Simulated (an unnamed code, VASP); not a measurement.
## Na3TiPb in VASP and in the unnamed code

```
CELL_PARAMETERS angstrom
3.12587 -5.27980 0.00000
3.12587 5.27980 0.00000
0.00000 0.00000 5.59070
ATOMIC_POSITIONS crystal
Na 0.00000 0.00000 0.00000
Na 0.00000 0.50000 0.50000
Na 0.50000 0.00000 0.50000
Ti 0.50000 0.50000 0.00000
Pb 0.00000 0.00000 0.50000
```

Alike in both runs: functional PBE; k mesh 8 × 8 × 8; occupations gaussian, width 0.1 eV; no spin polarisation.

The unnamed code relaxed the structure, and its values are those at the end. VASP's run is a single point on that final structure, the one shown.

|  | VASP | unnamed code |
| --- | --- | --- |
| version | VASP 6.6.1 | unnamed code |
| potentials or method | VASP PAW PBE potentials, release 64 (Na_pv, Ti_sv, Pb_d) | scalar-relativistic, plane waves, PAW |
| plane-wave cutoff (eV) | 520 | 420 |
| valence electrons in the cell | 47 | 53 |

|  | VASP | unnamed code | unnamed code less VASP |
| --- | --- | --- | --- |
| gap on the k mesh at the Fermi level (eV) | none | none | - |
| pressure (GPa) | 0.0 | 0.0 | 0.00 |

A gap of «none» marks a metal or a gap that the smearing closes. With one functional, cell and mesh, what is left measures potentials, basis and numerics. VASP's potentials hold 47 valence electrons a cell and the unnamed code's 53, so a difference there can come from the potentials and not from the codes.

Spin-orbit coupling is off throughout.

Run times:

- unnamed code: 155 s of wall time on 1 thread of an Intel Xeon Platinum 8259CL (Skylake/Cascade Lake), started by `dft run input.yaml --threads 1 --pin off --max-ram 2560MiB --backend cpu --events-out ev --progress --plain --runs-dir out`.

Each time is that of a single run on a shared host, so it is rough. The unnamed code's time covers its whole relaxation, of 5 steps. The unnamed code was a development build. These times show the scale of the cost.
